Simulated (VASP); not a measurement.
# TlH2O2 (Cm) in VASP: single point with RPBE

Aim: the single point of TlH2O2 with RPBE.

Program: VASP 6.6.1. These are calculated values, not measurements. Logs are shortened: lines on timing, memory, paths and dates and some standing lists are left out, and cuts for length are marked.

## Step 1: The cell of the first run

It takes space group Cm (No. 8, monoclinic). Conventional cell: a = 6.669 Å, b = 10.440 Å, c = 3.476 Å, α = 90.00°, β = 119.88°, γ = 90.00°. Tl (site symmetry 1) has 6 O at 2.29 to 2.49 Å and 5 H at 2.60 to 2.97 Å within 3.0 Å. Within 1.3 Å of H (site symmetry 1) lie 1 O at 0.99 Å. Within 1.5 Å of H (site symmetry m) lie 1 O at 1.14 Å. H (site symmetry m) has 1 O at 1.08 Å within 1.5 Å. Within 3.9 Å of O (site symmetry m) lie 4 Tl at 2.41 to 2.49 Å and 12 H at 2.50 to 3.78 Å and 12 O at 2.97 to 3.86 Å. O (site symmetry 1) has 1 H at 0.99 Å within 1.3 Å. O (site symmetry m) has 2 H at 1.08 to 1.14 Å within 1.5 Å.

## Step 2: Single point, RPBE

File INCAR:

```
  ALGO = Normal
  EDIFF = 1E-6
  ENCUT = 600
  GGA = RP
  GGA_COMPAT = F
  ISIF = 2
  ISMEAR = -1
  LASPH = T
  LCHARG = F
  LREAL = F
  LWAVE = F
  NBANDS = 38
  NELM = 120
  PREC = Accurate
  SIGMA = 0.1
```

File KPOINTS:

```
k-points
0
Gamma
  8 8 8
```

File POSCAR:

```
TlH2O2
1.0
   -0.0922150000      0.0000000000      3.4749460000
    5.7840870000      0.0000000000      0.0000000000
    2.8459360000      5.2198730000      1.7374730000
Tl H O
2 4 4
Direct
    0.8474600000      0.8474600000      0.3050800000
    0.1525400000      0.1525400000      0.6949200000
    0.1625320000      0.6759140000      0.6760900000
    0.8386220000      0.3520040000      0.3239100000
    0.8320000000      0.5000000000      0.0000000000
    0.2500000000      0.6660000000      0.0000000000
    0.4890000000      0.1150000000      0.0000000000
    0.2154000000      0.5994000000      0.5592000000
    0.7746000000      0.1586000000      0.4408000000
    0.9420000000      0.6870000000      0.0000000000
```

Potentials or basis: VASP PAW PBE potentials, release 64 (Tl_d, H, O).

The run is started by

```console
$ cat potpaw_PBE.64/Tl_d/POTCAR potpaw_PBE.64/H/POTCAR potpaw_PBE.64/O/POTCAR > POTCAR
$ mpirun -np 1 vasp_std > vasp.out
```

OUTCAR:

```text
EDIFF = 1E-6
   ENCUT = 600
   GGA = RP
   ISIF = 2
   ISMEAR = -1
   LASPH = T
   LREAL = F
   NELM = 120
   PREC = Accurate

 ion  position               nearest neighbor table
   1  0.847  0.847  0.305-   8 2.29   8 2.30   9 2.30   7 2.41  10 2.42   7 2.49   2 3.18   2 3.91
                             2 3.91   2 3.97   2 3.97
   2  0.153  0.153  0.695-   9 2.29   9 2.30   8 2.30   7 2.41  10 2.42   7 2.49   1 3.18   1 3.91
                             1 3.91   1 3.97   1 3.97
   3  0.163  0.676  0.676-   8 0.99
   4  0.839  0.352  0.324-   9 0.99
   5  0.832  0.500  0.000-  10 1.14
   6  0.250  0.666  0.000-  10 1.08
   7  0.489  0.115  0.000-   2 2.41   1 2.41   1 2.49   2 2.49
   8  0.215  0.599  0.559-   3 0.99   1 2.29   1 2.30   2 2.30
   9  0.775  0.159  0.441-   4 0.99   2 2.29   2 2.30   1 2.30
  10  0.942  0.687  0.000-   6 1.08   5 1.14   1 2.42   2 2.42

  LATTYP: Found a base centered monoclinic cell.
 ALAT       =     6.6687822402
 B/A-ratio  =     1.5654651215
 C/A-ratio  =     0.5212599870
 COS(beta)  =    -0.4982514542

  Lattice vectors:

 A1 = (  -2.8459360000,   5.2198730000,  -1.7374730000)
 A2 = (  -2.8459360000,  -5.2198730000,  -1.7374730000)
 A3 = (  -0.0922150000,   0.0000000000,   3.4749460000)

Analysis of symmetry for initial positions (statically):
=====================================================================
 Subroutine PRICEL returns:
 Original cell was already a primitive cell.

 Routine SETGRP: Setting up the symmetry group for a
 base centered monoclinic supercell.

 Subroutine GETGRP returns: Found  2 space group operations
 (whereof  2 operations were pure point group operations)
 out of a pool of  4 trial point group operations.

The static configuration has the point symmetry C_1h.

Analysis of symmetry for dynamics (positions and initial velocities):
=====================================================================
 Subroutine PRICEL returns:
 Original cell was already a primitive cell.

 Routine SETGRP: Setting up the symmetry group for a
 base centered monoclinic supercell.

 Subroutine GETGRP returns: Found  2 space group operations
 (whereof  2 operations were pure point group operations)
 out of a pool of  4 trial point group operations.

The dynamic configuration has the point symmetry C_1h.

[... 117 lines left out ...]
   NSW    =      0    number of steps for IOM
   IBRION =     -1    ionic relax: 0-MD 1-quasi-New 2-CG
   NFREE  =      0    steps in history (QN), initial steepest desc. (CG)
   ISIF   =      2    stress and relaxation
   ISYM   =      2    0-nonsym 1-usesym 2-fastsym
   POTIM  = 0.5000    time-step for ionic-motion
   TEBEG  =    0.0;   TEEND  =   0.0 temperature during run
   PSTRESS=    0.0 pullay stress
   NELECT =      54.0000    total number of electrons
   NUPDOWN=      -1.0000    fix difference up-down
   EMIN   =  10.00;   EMAX   =-10.00  energy-range for DOS
   EFERMI =   0.00;   METHOD = LEGACY
   ISMEAR =    -1;   SIGMA  =   0.10  broadening in eV -4-tet -1-fermi 0-gaus
   EFERMI_NEDOS =   21; number of points for ismear=-14 and -15
   IALGO  =     38    algorithm
   IMIX   =      4    mixing-type and parameters
     AMIX     =   0.40;   BMIX     =  1.00
     AMIX_MAG =   1.60;   BMIX_MAG =  1.00
  volume/ion in A,a.u.               =      10.49        70.80
  Fermi-wavevector in a.u.,A,eV,Ry     =   1.311974  2.479271 23.419370  1.721275
  Thomas-Fermi vector in A             =   2.442398
   LORBIT       =      0    0 simple, 1 ext, 2 COOP (PROOUT), +10 PAW based schemes
   GGA     = RP    functional components
   LHFCALC =     F    Hartree Fock is set to
   AEXX    =    0.0000 exact exchange contribution
   IVDW    =     0    specifies the selected vdW correction
   LEPSILON=     F    determine dielectric tensor
   LRPA    =     F    only Hartree local field effects (RPA)
 non-spin polarized calculation
  energy-cutoff  :      600.00
  volume of cell :      104.92
 maximum number of plane-waves:      3524
   NGX = 13   NGY = 23   NGZ = 25

 number of electron      53.9999996 magnetization

 Free energy of the ion-electron system (eV)
  ---------------------------------------------------
  ext. energy  EPLUGINS =         0.00000000
  ---------------------------------------------------
  free energy    TOTEN  =       -39.60529209 eV

  energy without entropy =      -39.53250509  energy(sigma->0) =      -39.56889859

 E-fermi :   5.7073     XC(G=0):  -9.7885

 val. band max:        5.7005798868   @ k =  -0.0000   0.5000   0.1250
 cond. band min:       5.7132732100   @ k =  -0.2500  -0.3750   0.1250
 fundamental gap:      0.0126933232
 Fermi energy:         5.7073259679

 k-point     1 :       0.0000    0.0000    0.0000
  band No.  band energies     occupation
      1     -17.8513      2.00000
      2     -15.7900      2.00000
      3     -15.6308      2.00000
      4     -12.0994      2.00000
      5      -6.4377      2.00000
      6      -6.2656      2.00000
[... 973 lines left out ...]
     37      13.6663      0.00000
     38      14.0190      0.00000

 [... further k-points ...]

------------------------ aborting loop because EDIFF is reached ----------------------------------------

  FORCE on cell =-STRESS in cart. coord.  units (eV):
  Direction    XX          YY          ZZ          XY          YZ          ZX
  --------------------------------------------------------------------------------------
  -------------------------------------------------------------------------------------
  Total        9.1480113     16.5791753      7.9078776      0.0000000      0.0000000     -1.5262433
  in kB      139.6993736    253.1807567    120.7612802      0.0000000      0.0000000    -23.3072771
  external PRESSURE =     171.2138035 kB  Pullay stress =       0.0000000 kB

 VOLUME and BASIS-vectors are now :
 -----------------------------------------------------------------------------
  energy-cutoff  :      600.00
  volume of cell :      104.92
      direct lattice vectors                 reciprocal lattice vectors
    -0.092215000  0.000000000  3.474946000     0.000000000 -0.095787771  0.287774256
     5.784087000  0.000000000  0.000000000     0.172888133 -0.095787771  0.004587950
     2.845936000  5.219873000  1.737473000     0.000000000  0.191575542  0.000000000

 POSITION                                       TOTAL-FORCE (eV/Angst)
 -----------------------------------------------------------------------------------
      5.69187      1.59248      3.47495         1.560968     -0.874159     -0.017835
      2.84594      3.62739      1.73747         1.560968      0.874159     -0.017835
      5.81867      3.52910      1.73948        -0.686016     -0.166165     -0.004717
      2.88052      1.69077      3.47695        -0.686016      0.166165     -0.004717
      2.81532      0.00000      2.89116         2.453096      0.000000      0.843391
      3.82915      0.00000      0.86874         0.263543      0.000000     -2.906190
      0.62008      0.00000      1.69925        -0.238026      0.000000      0.243572
      5.03857      2.91895      1.72010         0.742501      0.891057      0.007377
      2.10042      2.30092      3.45757         0.742501     -0.891057      0.007377
      3.88680      0.00000      3.27340        -5.713518      0.000000      1.849578
 -----------------------------------------------------------------------------------
    total drift:                               -0.000181      0.000012     -0.000169

  FREE ENERGIE OF THE ION-ELECTRON SYSTEM (eV)
  ---------------------------------------------------
  free  energy   TOTEN  =       -39.6052920851 eV

  energy  without entropy=      -39.5325050854  energy(sigma->0) =      -39.56889859
```

OSZICAR:

```text
N       E                     dE             d eps       ncg     rms          rms(c)
DAV:   1     0.370938560110E+03    0.37094E+03   -0.31843E+04 11400   0.153E+03
DAV:   2    -0.228983780389E+02   -0.39384E+03   -0.38100E+03 12950   0.357E+02
DAV:   3    -0.459349873917E+02   -0.23037E+02   -0.22768E+02 13360   0.804E+01
DAV:   4    -0.461827068045E+02   -0.24772E+00   -0.24702E+00 12290   0.862E+00
DAV:   5    -0.461849356358E+02   -0.22288E-02   -0.22286E-02 13410   0.805E-01    0.200E+01
DAV:   6    -0.398826942692E+02    0.63022E+01   -0.24660E+01 12216   0.373E+01    0.165E+01
DAV:   7    -0.397828850298E+02    0.99809E-01   -0.66756E+00 12752   0.123E+01    0.827E+00
DAV:   8    -0.396517114934E+02    0.13117E+00   -0.12373E+00 13640   0.573E+00    0.461E+00
DAV:   9    -0.396018661953E+02    0.49845E-01   -0.28005E-01 12880   0.276E+00    0.812E-01
DAV:  10    -0.396026438276E+02   -0.77763E-03   -0.46612E-02 13674   0.128E+00    0.241E-01
DAV:  11    -0.396039861990E+02   -0.13424E-02   -0.38858E-03 12210   0.377E-01    0.117E-01
DAV:  12    -0.396051617010E+02   -0.11755E-02   -0.17489E-03 12398   0.209E-01    0.541E-02
DAV:  13    -0.396052547828E+02   -0.93082E-04   -0.16379E-04 13680   0.841E-02    0.236E-02
DAV:  14    -0.396052839185E+02   -0.29136E-04   -0.48050E-05 12236   0.360E-02    0.152E-02
DAV:  15    -0.396052907139E+02   -0.67954E-05   -0.14531E-05 12774   0.228E-02    0.303E-03
DAV:  16    -0.396052919065E+02   -0.11926E-05   -0.29198E-06 12012   0.882E-03    0.160E-03
DAV:  17    -0.396052920851E+02   -0.17867E-06   -0.53326E-07  9082   0.379E-03
   1 F= -.39605292E+02 E0= -.39568899E+02  d E =-.727870E-01
```

stdout:

```text
POSCAR found type information on POSCAR TlH O
 POSCAR found :  3 types and      10 ions
 scaLAPACK will be used
 -----------------------------------------------------------------------------
|                                                                             |
|                                                                             |
|     You enforced a specific xc type in the INCAR file but a different       |
|     I HOPE YOU KNOW WHAT YOU ARE DOING!                                     |
|                                                                             |
 -----------------------------------------------------------------------------

 LDA part: xc-table for (Slater+PW92), standard interpolation
 POSCAR, INCAR and KPOINTS ok, starting setup
 FFT: planning ... GRIDC
 FFT: planning ... GRID_SOFT
 FFT: planning ... GRID
 WAVECAR not read
 entering main loop
```

It took 22 min on 1 thread of Intel Xeon 8259CL, shared host; peak memory 0.68 GiB.

What came out:

| Quantity | Value |
| --- | --- |
| Free energy | -39.6053 eV |
| Pressure | 17.1 GPa |
| Largest force | 6.005 eV/Å |
| Band gap on the k mesh | zero (bands 27 and 28 overlap by 0.53 eV) |

Forces in eV/Å, atoms in the order of the input:
```
Tl   1.561 -0.874 -0.018
Tl   1.561  0.874 -0.018
H   -0.686 -0.166 -0.005
H   -0.686  0.166 -0.005
H    2.453  0.000  0.843
H    0.264  0.000 -2.906
O   -0.238  0.000  0.244
O    0.743  0.891  0.007
O    0.743 -0.891  0.007
O   -5.714  0.000  1.850
```

Levels at points of the mesh, in eV from the Fermi level:
| k point | band 25 | band 26 | band 27 | band 28 | band 29 | band 30 |
| --- | --- | --- | --- | --- | --- | --- |
| (0.00, 0.00, 0.00) | -3.13 | -2.52 | -2.36 | 0.39 | 0.84 | 2.18 |
| (0.50, 0.00, 0.00) | -2.62 | -2.47 | -0.22 | 0.67 | 2.87 | 3.68 |
| (0.00, 0.50, 0.00) | -3.11 | -2.27 | -1.09 | -0.13 | 1.33 | 2.70 |
| (0.50, 0.50, 0.00) | -2.86 | -2.44 | -0.18 | 0.70 | 1.90 | 3.13 |
| (0.00, 0.00, 0.50) | -2.98 | -2.18 | -0.61 | -0.41 | 0.69 | 2.81 |
| (0.50, 0.50, 0.50) | -2.69 | -2.44 | -0.27 | 0.49 | 2.14 | 3.20 |

Caveat: the stress differs along the axes, from 12 to 25 GPa; the PAW data sets were made with another functional, which shifts forces and pressure a little; spin-orbit coupling is left out, which moves the levels of the heavy elements.
